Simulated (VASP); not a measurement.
Set up this calculation in VASP 6.6.1, as the native input.

```yaml
Task: single point
Functional: LDA
Potentials_or_basis: VASP PAW LDA potentials, release 64 (Ga_d, N)
Cutoff: 600 eV
k_mesh: 17 × 17 × 17
Occupations: fermi-dirac, width 0.05 eV
Spin: no spin polarisation
Dipole_correction: no
Further_INCAR_settings: ALGO = Normal; EDIFF = 1e-06; NBANDS = 16
```

The structure of GaN (zincblende type) lies in POSCAR:

```
GaN
1.0
    0.0000000000      1.8250987460      1.8250987460
    1.8250987460      0.0000000000      1.8250987460
    1.8250987460      1.8250987460      0.0000000000
Ga N
1 1
Direct
    0.0000000000      0.0000000000      0.0000000000
    0.2500000000      0.2500000000      0.2500000000
```

These files were run (other wordings do the same):

INCAR

```
ALGO = Normal
EDIFF = 1E-6
ENCUT = 600
GGA = CA
GGA_COMPAT = F
ISIF = 2
ISMEAR = -1
LASPH = T
LCHARG = F
LREAL = F
LWAVE = F
NBANDS = 16
NELM = 120
PREC = Accurate
SIGMA = 0.05
```

KPOINTS

```
k-points
0
Gamma
  17 17 17
```

Potentials or basis: VASP PAW LDA potentials, release 64 (Ga_d, N).

Command:

```sh
$ cat potpaw_LDA.64/Ga_d/POTCAR potpaw_LDA.64/N/POTCAR > POTCAR
$ mpirun -np 1 vasp_std > vasp.out
```

It gave:

The pressure is 434.4 GPa and the band gap on the k mesh is 3.37 eV (least direct gap 5.39 eV).

Caveat: the cell stands under pressure; an odd mesh through Γ misses points on the zone boundary, where band edges can lie.

Run time: 31 s on 1 thread of Intel Xeon 8481C, on a shared host, peak memory 0.16 GiB.
